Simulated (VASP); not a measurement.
Wanted: the native input for a VASP 6.6.1 run.

- Task: single point
- Functional: PBE
- Potentials or basis: VASP PAW PBE potentials, release 64 (Ga_d, B)
- Cutoff: 500 eV
- k mesh: 15 × 15 × 18
- Occupations: gaussian, width 0.1 eV
- Spin: no spin polarisation
- Dipole correction: no
- Further INCAR settings: ALGO = Normal; EDIFF = 1e-06; NBANDS = 23

The structure of GaB5 lies in POSCAR:

```
GaB5
1.0
    4.4940013414      0.0000000000      0.0000000000
   -2.2470006707      3.8919193263      0.0000000000
    0.0000000000      0.0000000000      2.8325512571
Ga B
1 5
Direct
    0.0000000000      0.0000000000      0.5000000000
    0.0000000000      0.5000000000      0.0000000000
    0.3333333333      0.6666666667      0.5000000000
    0.5000000000      0.0000000000      0.0000000000
    0.6666666667      0.3333333333      0.5000000000
    0.5000000000      0.5000000000      0.0000000000
```

One way to write it, as run:

INCAR

```
  ALGO = Normal
  EDIFF = 1E-6
  ENCUT = 500
  GGA = PE
  GGA_COMPAT = F
  ISIF = 2
  ISMEAR = 0
  LASPH = T
  LCHARG = F
  LREAL = F
  LWAVE = F
  NBANDS = 23
  NELM = 120
  PREC = Accurate
  SIGMA = 0.1
```

KPOINTS

```
k-points
0
Gamma
  15 15 18
```

Potentials or basis: VASP PAW PBE potentials, release 64 (Ga_d, B).

The run is started by

```console
$ cat potpaw_PBE.64/Ga_d/POTCAR potpaw_PBE.64/B/POTCAR > POTCAR
$ mpirun -np 1 vasp_std > vasp.out
```

It gave:

```
Pressure               : 0.0 GPa
Band gap on the k mesh : zero (bands 14 and 15 overlap by 5.07 eV)
```

Run time: 6.5 min on 1 thread of Intel Xeon 8259CL (shared host), peak memory 0.37 GiB.
